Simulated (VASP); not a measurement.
Set up this calculation in VASP 6.6.1, as the native input.

* Task: single point
* Functional: PBE-based screened hybrid with 15 % exact exchange
* Potentials or basis: VASP PAW PBE potentials, release 64 (Sb, Y_sv)
* Cutoff: 400 eV
* k mesh: 5 × 5 × 2
* Occupations: fermi-dirac, width 0.05 eV
* Spin: no spin polarisation
* Dipole correction: no
* Grid for exact exchange (PRECFOCK): Normal
* Share of exact exchange: 0.15
* Further INCAR settings: ALGO = Normal; EDIFF = 1e-06; NBANDS = 18
* Screening parameter: 0.20787 1/Å

The system is YSb2.

```xyz
3
Lattice="1.8013 -3.1850 0.0000 1.8013 3.1850 0.0000 0.0000 0.0000 7.5165" Properties=species:S:1:pos:R:3 pbc="T T T"
Sb    0.9006    1.5925    2.4521
Sb    0.9006   -1.5925    5.0643
Y     0.0000    0.0000    0.0000
```

One way to write it, as run:

POSCAR

```
YSb2
1.0
    1.8012540000     -3.1850150000      0.0000000000
    1.8012540000      3.1850150000      0.0000000000
    0.0000000000      0.0000000000      7.5164550000
Sb Y
2 1
Direct
    0.0000000000      0.5000000000      0.3262350000
    0.5000000000      0.0000000000      0.6737650000
    0.0000000000      0.0000000000      0.0000000000
```

INCAR.step1

```
  PREC = Accurate
  ENCUT = 400
  EDIFF = 1E-5
  ISMEAR = -1
  SIGMA = 0.05
  LREAL = F
  LASPH = T
  NELM = 120
  ALGO = Normal
  ISIF = 2
  LWAVE = T
  LCHARG = F
  NBANDS = 18
  GGA = PE
  GGA_COMPAT = F
```

INCAR.step2

```
  PREC = Accurate
  ENCUT = 400
  EDIFF = 1E-6
  ISMEAR = -1
  SIGMA = 0.05
  LREAL = F
  LASPH = T
  NELM = 120
  ALGO = Normal
  ISIF = 2
  LWAVE = F
  LCHARG = F
  GGA = PE
  LHFCALC = T
  AEXX = 0.15
  HFSCREEN = 0.2078699
  PRECFOCK = Normal
  NBANDS = 18
  ISTART = 1
  GGA_COMPAT = F
```

KPOINTS

```
Automatic mesh
0
Gamma
  5 5 2
```

Potentials or basis: VASP PAW PBE potentials, release 64 (Sb, Y_sv).

Run with:

```sh
$ cat potpaw_PBE.64/Sb/POTCAR potpaw_PBE.64/Y_sv/POTCAR > POTCAR
$ cp INCAR.step1 INCAR
$ mpirun -np 1 vasp_std > vasp.out
$ cp INCAR.step2 INCAR
$ mpirun -np 1 vasp_std > vasp.out
```

Results of the run:

```yaml
Pressure: -1.4 GPa
Largest_force: 0.214 eV/Å
Band_gap_on_the_k_mesh: zero (an odd number of electrons rules out a gap without spin polarisation)
```

Caveat: the k points lie up to 0.42 Å⁻¹ apart, too coarse for converged energies and pressures of a metal; the PAW data sets were made with another functional, which shifts forces and pressure a little; spin-orbit coupling is left out, which moves the levels of the heavy elements.

Wall time 52 min on 1 thread of Intel Xeon 8259CL, on a shared host, peak memory 0.3 GiB.
